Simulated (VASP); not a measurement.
# Cu (Im-3m) in VASP: further runs

Cu is run at these levels: PBE; tasks: single point.

Everything below comes from runs of VASP 6.6.1. Logs are shortened: lines on timing, memory, paths and dates and some standing lists are left out, and cuts for length are marked.

## (1) The cell of the first run

The structure is cubic, space group Im-3m (No. 229). Conventional cell: a = 2.827 Å, b = 2.827 Å, c = 2.827 Å, α = 90.00°, β = 90.00°, γ = 90.00°. Within 3.2 Å of Cu (site symmetry m-3m) lie 14 Cu at 2.45 to 2.83 Å.

## (2) Single point, PBE (volume scaled by 0.9405)

File INCAR:

```
ALGO = Normal
EDIFF = 1E-6
ENCUT = 520
GGA = PE
ISIF = 2
ISMEAR = -1
LASPH = True
LCHARG = False
LREAL = False
LWAVE = False
NBANDS = 12
NELM = 60
PREC = Accurate
SIGMA = 0.08
```

File KPOINTS:

```
k-points
0
Gamma
  16 16 16
```

File POSCAR:

```
Cu
1.0
   -1.4134162538      1.4134162538      1.4134162538
    1.4134162538     -1.4134162538      1.4134162538
    1.4134162538      1.4134162538     -1.4134162538
Cu
1
Direct
    0.0000000000      0.0000000000      0.0000000000
```

Potentials or basis: VASP PAW PBE potentials, release 64 (Cu).

Started as:

```
> cat potpaw_PBE.64/Cu/POTCAR > POTCAR
> mpirun -np 1 vasp_std > vasp.out
```

OUTCAR:

```text
EDIFF = 1E-6
   ENCUT = 520
   GGA = PE
   ISIF = 2
   ISMEAR = -1
   LASPH = True
   LREAL = False
   NELM = 60
   PREC = Accurate

 ion  position               nearest neighbor table
   1  0.000  0.000  0.000-

  LATTYP: Found a body centered cubic cell.
 ALAT       =     2.8268325076

  Lattice vectors:

 A1 = (  -1.4134162538,   1.4134162538,   1.4134162538)
 A2 = (   1.4134162538,  -1.4134162538,   1.4134162538)
 A3 = (   1.4134162538,   1.4134162538,  -1.4134162538)

Analysis of symmetry for initial positions (statically):
=====================================================================
 Subroutine PRICEL returns:
 Original cell was already a primitive cell.

 Routine SETGRP: Setting up the symmetry group for a
 body centered cubic supercell.

 Subroutine GETGRP returns: Found 48 space group operations
 (whereof 48 operations were pure point group operations)
 out of a pool of 48 trial point group operations.

The static configuration has the point symmetry O_h .

Analysis of symmetry for dynamics (positions and initial velocities):
=====================================================================
 Subroutine PRICEL returns:
 Original cell was already a primitive cell.

 Routine SETGRP: Setting up the symmetry group for a
 body centered cubic supercell.

 Subroutine GETGRP returns: Found 48 space group operations
 (whereof 48 operations were pure point group operations)
 out of a pool of 48 trial point group operations.

The dynamic configuration has the point symmetry O_h .

 Subroutine INISYM returns: Found 48 space group operations
 (whereof 48 operations are pure point group operations),
 and found     1 'primitive' translations

----------------------------------------------------------------------------------------

                                     Primitive cell

  volume of cell :      11.2946

  direct lattice vectors                    reciprocal lattice vectors
    -1.413416254  1.413416254  1.413416254     0.000000000  0.353752830  0.353752830
     1.413416254 -1.413416254  1.413416254     0.353752830  0.000000000  0.353752830
     1.413416254  1.413416254 -1.413416254     0.353752830  0.353752830  0.000000000

  length of vectors
     2.448108764  2.448108764  2.448108764     0.500282050  0.500282050  0.500282050

  position of ions in fractional coordinates (direct lattice)
     0.000000000  0.000000000  0.000000000

  ion indices of the primitive-cell ions
   primitive index   ion index
                 1           1

----------------------------------------------------------------------------------------

 KPOINTS: k-points

Automatic generation of k-mesh.
 Grid dimensions read from file:
 generate k-points for:   16   16   16

 Generating k-lattice:

  Cartesian coordinates                     Fractional coordinates (reciprocal lattice)
     0.000000000  0.022109552  0.022109552     0.062500000  0.000000000  0.000000000
     0.022109552  0.000000000  0.022109552     0.000000000  0.062500000  0.000000000
     0.022109552  0.022109552  0.000000000     0.000000000  0.000000000  0.062500000

  Length of vectors
     0.031267628  0.031267628  0.031267628

  Shift w.r.t. Gamma in fractional coordinates (k-lattice)
     0.000000000  0.000000000  0.000000000

 Subroutine IBZKPT returns following result:
 ===========================================

 Found    145 irreducible k-points:

 Following reciprocal coordinates:
            Coordinates               Weight
  0.000000  0.000000  0.000000      1.000000
  0.062500  0.000000  0.000000     12.000000
  0.125000  0.000000  0.000000     12.000000
  0.187500  0.000000  0.000000     12.000000
  0.250000  0.000000  0.000000     12.000000
  0.312500  0.000000  0.000000     12.000000
[... 16 lines left out ...]
  0.187500  0.187500  0.000000     24.000000
  0.250000  0.187500  0.000000     48.000000
 [... further k-points ...]
   k-points           NKPTS =    145   k-points in BZ     NKDIM =    145   number of bands    NBANDS=     12
   number of dos      NEDOS =    301   number of ions     NIONS =      1
   total plane-waves  NPLWV =   5832
   dimension x,y,z NGX =    18 NGY =   18 NGZ =   18
   dimension x,y,z NGXF=    36 NGYF=   36 NGZF=   36
   ions per type =               1
   NGX,Y,Z   is equivalent  to a cutoff of  12.22, 12.22, 12.22 a.u.
   NGXF,Y,Z  is equivalent  to a cutoff of  24.45, 24.45, 24.45 a.u.
 SYSTEM =  unknown system
   PREC   = accura    normal or accurate (medium, high low for compatibility)
   ISTART =      0    job   : 0-new  1-cont  2-samecut
   ICHARG =      2    charge: 1-file 2-atom 10-const
   ISPIN  =      1    spin polarized calculation?
   LNONCOLLINEAR =      F non collinear calculations
   LSORBIT =      F    spin-orbit coupling
   LASPH  =      T    aspherical Exc in radial PAW
   ENCUT  =  520.0 eV  38.22 Ry    6.18 a.u.   4.55  4.55  4.55*2*pi/ulx,y,z
   NELM   =     60;   NELMIN=  2; NELMDL= -5     # of ELM steps
   EDIFF  = 0.1E-05   stopping-criterion for ELM
   LREAL  =      F    real-space projection
   EDIFFG = 0.1E-04   stopping-criterion for IOM
   NSW    =      0    number of steps for IOM
   IBRION =     -1    ionic relax: 0-MD 1-quasi-New 2-CG
   NFREE  =      0    steps in history (QN), initial steepest desc. (CG)
   ISIF   =      2    stress and relaxation
   ISYM   =      2    0-nonsym 1-usesym 2-fastsym
   POTIM  = 0.5000    time-step for ionic-motion
   TEBEG  =    0.0;   TEEND  =   0.0 temperature during run
   PSTRESS=    0.0 pullay stress
   NELECT =      11.0000    total number of electrons
   NUPDOWN=      -1.0000    fix difference up-down
   EMIN   =  10.00;   EMAX   =-10.00  energy-range for DOS
   EFERMI =   0.00;   METHOD = LEGACY
   ISMEAR =    -1;   SIGMA  =   0.08  broadening in eV -4-tet -1-fermi 0-gaus
   EFERMI_NEDOS =   21; number of points for ismear=-14 and -15
   IALGO  =     38    algorithm
   IMIX   =      4    mixing-type and parameters
     AMIX     =   0.40;   BMIX     =  1.00
     AMIX_MAG =   1.60;   BMIX_MAG =  1.00
  volume/ion in A,a.u.               =      11.29        76.22
  Fermi-wavevector in a.u.,A,eV,Ry     =   1.622740  3.066534 35.828025  2.633286
  Thomas-Fermi vector in A             =   2.716304
   LORBIT       =      0    0 simple, 1 ext, 2 COOP (PROOUT), +10 PAW based schemes
   GGA     = PE    functional components
   LHFCALC =     F    Hartree Fock is set to
   AEXX    =    0.0000 exact exchange contribution
   IVDW    =     0    specifies the selected vdW correction
   LEPSILON=     F    determine dielectric tensor
   LRPA    =     F    only Hartree local field effects (RPA)
 non-spin polarized calculation
  energy-cutoff  :      520.00
  volume of cell :       11.29
 maximum number of plane-waves:       321
   NGX =  9   NGY =  9   NGZ =  9

 number of electron      10.9999999 magnetization

 Free energy of the ion-electron system (eV)
  ---------------------------------------------------
  ext. energy  EPLUGINS =         0.00000000
  ---------------------------------------------------
  free energy    TOTEN  =        -3.66837835 eV

  energy without entropy =       -3.65879216  energy(sigma->0) =       -3.66358525

 E-fermi :   8.1772     XC(G=0): -12.9895

 val. band max:        8.1721182346   @ k =   0.2500   0.1250   0.1250
 cond. band min:       8.1826254231   @ k =   0.1875   0.1875   0.1250
 fundamental gap:      0.0105071885
 Fermi energy:         8.1771516117

 k-point     1 :       0.0000    0.0000    0.0000
  band No.  band energies     occupation
      1      -1.5388      2.00000
      2       4.8987      2.00000
      3       4.8987      2.00000
      4       4.8987      2.00000
      5       5.9778      2.00000
      6       5.9778      2.00000
      7      33.6477      0.00000
      8      33.6477      0.00000
      9      33.6477      0.00000
     10      37.6732      0.00000
     11      37.6732      0.00000
     12      37.6751      0.00000

 k-point     2 :       0.0625    0.0000    0.0000
  band No.  band energies     occupation
      1      -1.3833      2.00000
      2       4.8685      2.00000
      3       4.8972      2.00000
      4       4.9602      2.00000
      5       5.9482      2.00000
      6       5.9802      2.00000
      7      32.0366      0.00000
      8      33.2379      0.00000
      9      33.2929      0.00000
     10      35.8094      0.00000
     11      36.0411      0.00000
     12      36.2747      0.00000

 k-point     3 :       0.1250    0.0000    0.0000
  band No.  band energies     occupation
      1      -0.9238      2.00000
      2       4.7831      2.00000
      3       4.8846      2.00000
      4       5.1387      2.00000
      5       5.8795      2.00000
      6       5.9877      2.00000
      7      28.8541      0.00000
      8      31.9213      0.00000
      9      32.5562      0.00000
     10      33.6318      0.00000
     11      34.9513      0.00000
     12      36.1798      0.00000
[... 286 lines left out ...]
 k-point    23 :       0.1875    0.1875    0.0000
  band No.  band energies     occupation
      1       2.0773      2.00000
      2       4.4335      2.00000
      3       4.5210      2.00000
      4       5.7524      2.00000
      5       6.1047      2.00000
      6       6.5992      2.00000
      7      21.0675      0.00000
      8      21.5611      0.00000
      9      27.5869      0.00000
     10      33.4275      0.00000
     11      36.1435      0.00000
     12      40.2445      0.00000

 k-point    24 :       0.2500    0.1875    0.0000
  band No.  band energies     occupation
      1       2.8831      2.00000
      2       4.3038      2.00000
      3       4.5829      2.00000
      4       5.8052      2.00000
      5       6.1469      2.00000
      6       7.3455      1.99994
      7      18.2658      0.00000
      8      20.4193      0.00000
      9      26.6890      0.00000
     10      33.4515      0.00000
     11      36.7452      0.00000
     12      40.7788      0.00000

 [... further k-points ...]
[... 5 lines left out ...]
  --------------------------------------------------------------------------------------
  -------------------------------------------------------------------------------------
  Total        0.7343219      0.7343219      0.7343219     -0.0000000      0.0000000     -0.0000000
  in kB      104.1662045    104.1662045    104.1662045     -0.0000000      0.0000000     -0.0000000
  external PRESSURE =     104.1662045 kB  Pullay stress =       0.0000000 kB

 VOLUME and BASIS-vectors are now :
 -----------------------------------------------------------------------------
  energy-cutoff  :      520.00
  volume of cell :       11.29
      direct lattice vectors                 reciprocal lattice vectors
    -1.413416254  1.413416254  1.413416254     0.000000000  0.353752830  0.353752830
     1.413416254 -1.413416254  1.413416254     0.353752830  0.000000000  0.353752830
     1.413416254  1.413416254 -1.413416254     0.353752830  0.353752830  0.000000000

 POSITION                                       TOTAL-FORCE (eV/Angst)
 -----------------------------------------------------------------------------------
      0.00000      0.00000      0.00000         0.000000      0.000000     -0.000000
 -----------------------------------------------------------------------------------
    total drift:                                0.000000      0.000000      0.000000

  FREE ENERGIE OF THE ION-ELECTRON SYSTEM (eV)
  ---------------------------------------------------
  free  energy   TOTEN  =        -3.6683783479 eV

  energy  without entropy=       -3.6587921576  energy(sigma->0) =       -3.66358525
```

It took 22 s on 1 thread of Intel Xeon Platinum 8259CL at 2.50GHz (Skylake/Cascade Lake), shared host; peak memory 0.13 GiB.

What came out:

| Quantity | Value |
| --- | --- |
| Free energy | -3.6684 eV |
| Pressure | 10.4 GPa |

## (3) Single point, PBE (volume scaled by 0.98)

File INCAR:

```
SYSTEM = Cu
ALGO = Normal
EDIFF = 1E-6
ENCUT = 520
GGA = PE
ISIF = 2
ISMEAR = -1
LASPH = .TRUE.
LCHARG = .TRUE.
LELF = .TRUE.
LREAL = .FALSE.
LVHAR = .TRUE.
LWAVE = .FALSE.
NBANDS = 12
NELM = 60
PREC = Accurate
SIGMA = 0.08
```

File KPOINTS:

```
k-points
0
G
  16 16 16
  0 0 0
```

File POSCAR:

```
Cu
1.0
   -1.4329328528      1.4329328528      1.4329328528
    1.4329328528     -1.4329328528      1.4329328528
    1.4329328528      1.4329328528     -1.4329328528
Cu
1
Direct
    0.0000000000      0.0000000000      0.0000000000
```

Potentials or basis: VASP PAW PBE potentials, release 64 (Cu).

Started as:

```
> cat potpaw_PBE.64/Cu/POTCAR > POTCAR
> mpirun -np 1 vasp_std > vasp.out
```

Run time: 22 s. Hardware: 1 thread of Intel Xeon Platinum 8259CL at 2.50GHz (Skylake/Cascade Lake), shared host; peak memory 0.13 GiB.

Results (log left out):

```yaml
Free_energy: -3.6888 eV
Pressure: 3.5 GPa
```

Levels at points of the mesh, in eV from the Fermi level:
| k point | band 4 | band 5 | band 6 | band 7 | band 8 | band 9 |
| --- | --- | --- | --- | --- | --- | --- |
| (0.00, 0.00, 0.00) | -3.14 | -2.12 | -2.12 | 25.08 | 25.08 | 25.08 |
| (0.50, 0.00, 0.00) | -2.01 | -1.39 | -0.61 | 4.35 | 17.51 | 17.58 |
| (0.50, 0.50, 0.50) | -1.56 | -1.56 | 8.20 | 8.20 | 8.20 | 13.60 |
